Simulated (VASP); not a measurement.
# Al in VASP: notebook

Al is run at these levels: PBEsol+D4, LDA; tasks: single point, elastic constants.

Program: VASP 6.6.1. These are calculated values, not measurements. Logs are shortened: lines on timing, memory, paths and dates and some standing lists are left out, and cuts for length are marked.

## (1) The cell of the first run

The typed cell holds 1 atom: a = 2.798 Å, b = 2.686 Å, c = 2.767 Å, α = 108.62°, β = 110.42°, γ = 108.80°.

## (2) Single point, PBEsol+D4 (the cell strained at random)

Contents of POSCAR:

```
Al
1.0
   -1.6000950000      1.6005820000      1.6447340000
    1.5556370000     -1.5483030000      1.5479970000
    1.6259400000      1.5741480000     -1.5924550000
Al
1
Direct
   -0.0573410000      0.0117190000     -0.0495740000
```

Contents of INCAR.step1:

```
ALGO = Fast
EDIFF = 1E-6
ENCUT = 520
GGA = PS
ISIF = 2
ISMEAR = -1
IVDW = 13
LASPH = T
LCHARG = T
LREAL = F
LWAVE = F
NBANDS = 8
NELM = 60
PREC = Accurate
SIGMA = 0.05
```

Contents of KPOINTS.step1:

```
k-points
0
Gamma
  9 9 9
```

Contents of INCAR.step2:

```
ALGO = Fast
EDIFF = 1E-6
ENCUT = 520
GGA = PS
ICHARG = 11
ISIF = 2
ISMEAR = -5
IVDW = 13
LASPH = T
LCHARG = F
LORBIT = 11
LREAL = F
LWAVE = F
NEDOS = 1001
NELM = 60
PREC = Accurate
SIGMA = 0.05
```

Contents of KPOINTS.step2:

```
k-points
0
Gamma
  14 14 14
```

Potentials or basis: VASP PAW PBE potentials, release 64 (Al).

Launch:

```sh
> cat potpaw_PBE.64/Al/POTCAR > POTCAR
> cp INCAR.step1 INCAR
> cp KPOINTS.step1 KPOINTS
> mpirun -np 1 vasp_std > vasp.out
> cp INCAR.step2 INCAR
> cp KPOINTS.step2 KPOINTS
> mpirun -np 1 vasp_std > vasp.out
```

OUTCAR:

```text
EDIFF = 1E-6
   ENCUT = 520
   GGA = PS
   ICHARG = 11
   ISIF = 2
   ISMEAR = -5
   IVDW = 13
   LASPH = T
   LORBIT = 11
   LREAL = F
   NELM = 60
   PREC = Accurate

 ion  position               nearest neighbor table
   1  0.943  0.012  0.950-

  LATTYP: Found a triclinic cell.
 ALAT       =     4.4451368778
 B/A-ratio  =     0.6042117754
 C/A-ratio  =     1.0193493684
 COS(alpha) =     0.0037988665
 COS(beta)  =     0.5132037123
 COS(gamma) =     0.8068484998

  Lattice vectors:

 A1 = (   3.1371190000,   0.0781240000,   3.1482730000)
 A2 = (   1.5556370000,  -1.5483030000,   1.5479970000)
 A3 = (   3.2074220000,   3.2005750000,   0.0078210000)

Analysis of symmetry for initial positions (statically):
=====================================================================
 Subroutine PRICEL returns:
 Original cell was already a primitive cell.

 Routine SETGRP: Setting up the symmetry group for a
 triclinic supercell.

 Subroutine GETGRP returns: Found  2 space group operations
 (whereof  1 operations were pure point group operations)
 out of a pool of  2 trial point group operations.

The static configuration has the point symmetry C_1 .
 The point group associated with its full space group is S_2 .

Analysis of symmetry for dynamics (positions and initial velocities):
=====================================================================
 Subroutine PRICEL returns:
 Original cell was already a primitive cell.

 Routine SETGRP: Setting up the symmetry group for a
 triclinic supercell.

 Subroutine GETGRP returns: Found  2 space group operations
 (whereof  1 operations were pure point group operations)
 out of a pool of  2 trial point group operations.

The dynamic configuration has the point symmetry C_1 .
 The point group associated with its full space group is S_2 .

 Subroutine INISYM returns: Found  2 space group operations
 (whereof  1 operations are pure point group operations),
 and found     1 'primitive' translations

----------------------------------------------------------------------------------------

                                     Primitive cell

  volume of cell :      16.1157

  direct lattice vectors                    reciprocal lattice vectors
    -1.600095000  1.600582000  1.644734000     0.001788718  0.309898281  0.308161994
     1.555637000 -1.548303000  1.547997000     0.318813640 -0.007828354  0.317779066
     1.625940000  1.574148000 -1.592455000     0.311760473  0.312462186 -0.000775187

  length of vectors
[... 85 lines left out ...]
   NSW    =      0    number of steps for IOM
   IBRION =     -1    ionic relax: 0-MD 1-quasi-New 2-CG
   NFREE  =      0    steps in history (QN), initial steepest desc. (CG)
   ISIF   =      2    stress and relaxation
   ISYM   =      2    0-nonsym 1-usesym 2-fastsym
   POTIM  = 0.5000    time-step for ionic-motion
   TEBEG  =    0.0;   TEEND  =   0.0 temperature during run
   PSTRESS=    0.0 pullay stress
   NELECT =       3.0000    total number of electrons
   NUPDOWN=      -1.0000    fix difference up-down
   EMIN   =  10.00;   EMAX   =-10.00  energy-range for DOS
   EFERMI =   0.00;   METHOD = LEGACY
   ISMEAR =    -5;   SIGMA  =   0.05  broadening in eV -4-tet -1-fermi 0-gaus
   EFERMI_NEDOS =   21; number of points for ismear=-14 and -15
   IALGO  =     68    algorithm
   IMIX   =      4    mixing-type and parameters
     AMIX     =   0.40;   BMIX     =  1.00
     AMIX_MAG =   1.60;   BMIX_MAG =  1.00
  volume/ion in A,a.u.               =      16.12       108.75
  Fermi-wavevector in a.u.,A,eV,Ry     =   0.934757  1.766435 11.888372  0.873771
  Thomas-Fermi vector in A             =   2.061595
   LORBIT       =     11    0 simple, 1 ext, 2 COOP (PROOUT), +10 PAW based schemes
   GGA     = PS    functional components
   LHFCALC =     F    Hartree Fock is set to
   AEXX    =    0.0000 exact exchange contribution
   IVDW    =    13    specifies the selected vdW correction
   LEPSILON=     F    determine dielectric tensor
   LRPA    =     F    only Hartree local field effects (RPA)
 non-spin polarized calculation
 RMM-DIIS sequential band-by-band and
 Fermi weights with tetrahedron method with Bloechl corrections
  energy-cutoff  :      520.00
  volume of cell :       16.12
 maximum number of plane-waves:       446
 NGX is ok and might be reduce to    24

 number of electron       3.0000000 magnetization

 Free energy of the ion-electron system (eV)
  ---------------------------------------------------
  ext. energy  EPLUGINS =         0.00000000
  ---------------------------------------------------
  free energy    TOTEN  =        -3.98566527 eV

  energy without entropy =       -3.98566527  energy(sigma->0) =       -3.98566527

 E-fermi :   8.2512     XC(G=0): -10.3464

 val. band max:        8.6755756247   @ k =  -0.4286   0.5000   0.4286
 cond. band min:       7.7980477537   @ k =  -0.3571  -0.4286   0.1429
 fundamental gap:     -0.8775278710
 Fermi energy:         8.2511559728

 k-point     1 :       0.0000    0.0000    0.0000
  band No.  band energies     occupation
      1      -3.0925      2.00000
      2      21.2090      0.00000
      3      21.4811      0.00000
      4      21.7774      0.00000
      5      22.6323      0.00000
[... 177 lines left out ...]
 k-point    24 :       0.0714    0.1429    0.0000
  band No.  band energies     occupation
      1      -2.0494      2.00000
      2      15.9793      0.00000
      3      16.8007      0.00000
      4      18.8467      0.00000
      5      22.1639      0.00000

 [... further k-points ...]

------------------------ aborting loop because EDIFF is reached ----------------------------------------

  DFT-D4 for vdW energy calculation

  Edisp (eV):   -0.20472

  FORCE on cell =-STRESS in cart. coord.  units (eV):
  Direction    XX          YY          ZZ          XY          YZ          ZX
  --------------------------------------------------------------------------------------
  -------------------------------------------------------------------------------------
  Total      -0.00263    -0.03084     0.01794    -0.12993    -0.18628     0.15319
  in kB      -0.26131    -3.06607     1.78329   -12.91743   -18.51921    15.22954
  external pressure =       -0.51 kB  Pullay stress =        0.00 kB

 VOLUME and BASIS-vectors are now :
 -----------------------------------------------------------------------------
  energy-cutoff  :      520.00
  volume of cell :       16.12
      direct lattice vectors                 reciprocal lattice vectors
    -1.600095000  1.600582000  1.644734000     0.001788718  0.309898281  0.308161994
     1.555637000 -1.548303000  1.547997000     0.318813640 -0.007828354  0.317779066
     1.625940000  1.574148000 -1.592455000     0.311760473  0.312462186 -0.000775187

 POSITION                                       TOTAL-FORCE (eV/Angst)
 -----------------------------------------------------------------------------------
      0.05522      2.98677      0.05505         0.000000      0.000000      0.000000
 -----------------------------------------------------------------------------------
    total drift:                               -0.000000     -0.000000      0.000000

  FREE ENERGIE OF THE ION-ELECTRON SYSTEM (eV)
  ---------------------------------------------------
  free  energy   TOTEN  =        -4.1903812299 eV

  energy  without entropy=       -4.1903812299  energy(sigma->0) =       -4.19038123

 total charge

# of ion       s       p       d       tot
------------------------------------------
    1        0.442   0.339   0.000   0.780
```

OUTCAR.step1:

```text
EDIFF = 1E-6
   ENCUT = 520
   GGA = PS
   ISIF = 2
   ISMEAR = -1
   IVDW = 13
[... 492 lines left out ...]

 POSITION                                       TOTAL-FORCE (eV/Angst)
 -----------------------------------------------------------------------------------
      0.05522      2.98677      0.05505         0.000000      0.000000     -0.000000
 -----------------------------------------------------------------------------------
    total drift:                               -0.000000     -0.000000      0.000000

  FREE ENERGIE OF THE ION-ELECTRON SYSTEM (eV)
  ---------------------------------------------------
  free  energy   TOTEN  =        -4.1861942715 eV

  energy  without entropy=       -4.1828714024  energy(sigma->0) =       -4.18453284
```

OSZICAR.step1:

```text
N       E                     dE             d eps       ncg     rms          rms(c)
DAV:   1    -0.258157519560E+01   -0.25816E+01   -0.84116E+02  5872   0.200E+02
DAV:   2    -0.400569063773E+01   -0.14241E+01   -0.13880E+01  8216   0.190E+01
DAV:   3    -0.401218153405E+01   -0.64909E-02   -0.64894E-02  7024   0.143E+00
DAV:   4    -0.401219697541E+01   -0.15441E-04   -0.15442E-04  8536   0.662E-02
DAV:   5    -0.401219703109E+01   -0.55682E-07   -0.56132E-07  7232   0.263E-03    0.140E+00
RMM:   6    -0.399364530608E+01    0.18552E-01   -0.16161E-03  5841   0.194E-01    0.802E-01
RMM:   7    -0.398146015755E+01    0.12185E-01   -0.46845E-03  6938   0.324E-01    0.133E-01
RMM:   8    -0.398147552051E+01   -0.15363E-04   -0.26536E-04  6453   0.968E-02    0.306E-02
RMM:   9    -0.398147998248E+01   -0.44620E-05   -0.36169E-05  6532   0.380E-02    0.183E-02
RMM:  10    -0.398147782503E+01    0.21575E-05   -0.46538E-06  6638   0.127E-02    0.502E-02
RMM:  11    -0.398147831224E+01   -0.48722E-06   -0.88564E-07  5506   0.579E-03
   1 F= -.41861943E+01 E0= -.41845328E+01  d E =-.332287E-02
```

Run time: 86 s. Hardware: 1 thread of Intel Xeon 8259CL, shared host; peak memory 0.23 GiB.

Results:

| Property | Result |
| --- | --- |
| Valence electrons inside the program's atomic spheres | Al 0.78 |
| Dispersion energy per atom | -0.205 eV |

Caveat: the cell differs from its parent crystal (the cell strained at random); the PAW data sets were made with another functional, which shifts forces and pressure a little; tetrahedron occupations give inexact forces and stress in metals.

## (3) Elastic constants, LDA

This run uses another cell than the first one, of the same volume but with other edges.

Contents of INCAR:

```
SYSTEM = Al
ALGO     = Normal         ! electronic algorithm
EDIFF    = 1E-8           ! SCF threshold, eV
ENCUT    = 600            ! plane-wave cutoff, eV
GGA      = CA             ! functional
IBRION   = 6              ! ionic algorithm
ISIF     = 3              ! what is computed and relaxed
ISMEAR   = -1             ! smearing method
LASPH    = .TRUE.         ! aspherical terms in the spheres
LCHARG   = .FALSE.        ! write CHGCAR
LREAL    = .FALSE.        ! projectors in reciprocal space
LWAVE    = .FALSE.        ! write WAVECAR
NBANDS   = 8              ! bands
NELM     = 100            ! most SCF steps
NFREE    = 2            
NSW      = 1              ! ionic steps
POTIM    = 0.015          ! step
PREC     = Accurate       ! precision mode
SIGMA    = 0.05           ! smearing width, eV
```

Contents of KPOINTS:

```
k-points
0
G
  9 9 9
  0 0 0
```

Contents of POSCAR:

```
Al
1.0
   -1.5912186900      1.5912186900      1.5912186900
    1.5912186900     -1.5912186900      1.5912186900
    1.5912186900      1.5912186900     -1.5912186900
Al
1
Direct
    0.0000000000      0.0000000000      0.0000000000
```

Potentials or basis: VASP PAW LDA potentials, release 64 (Al).

Launch:

```sh
> cat potpaw_LDA.64/Al/POTCAR > POTCAR
> mpirun -np 1 vasp_std > vasp.out
```

It took 3.8 min on 1 thread of AMD EPYC 7R43 (Zen 3), shared host; peak memory 0.14 GiB.

It converged, with:

- Elastic constants C11, C12, C44: 38, 94, 51 GPa
- Voigt bulk modulus: 75 GPa

Elastic tensor in Voigt notation (GPa, in the Cartesian axes of the cell as first typed):
```
38 94 94  0  0  0
94 38 94  0  0  0
94 94 38  0  0  0
 0  0  0 51  0  0
 0  0  0  0 51  0
 0  0  0  0  0 51
```

Clamped-ion elastic tensor (GPa):
```
38 94 94  0  0  0
94 38 94  0  0  0
94 94 38  0  0  0
 0  0  0 51  0  0
 0  0  0  0 51  0
 0  0  0  0  0 51
```

Note on the elastic constants: the cell is under a pressure of 0.54 GPa, the mean of the first three numbers on OUTCAR's first "in kB" line. That line isn't among those quoted here. With IBRION = 6, VASP's tables follow a convention in which the nine constants of the upper-left block (C11, C12, …, C33) lack the cell's pressure, while stability, moduli and sound speeds follow from the slopes of stress against strain, which include it. So 0.54 GPa was added to those nine, and the others, such as C44, are unchanged. That makes C11 38 GPa in place of 37.

Caveat: the elastic tensor has a negative eigenvalue, so either the cell is unstable as it stands or the mesh is too thin.
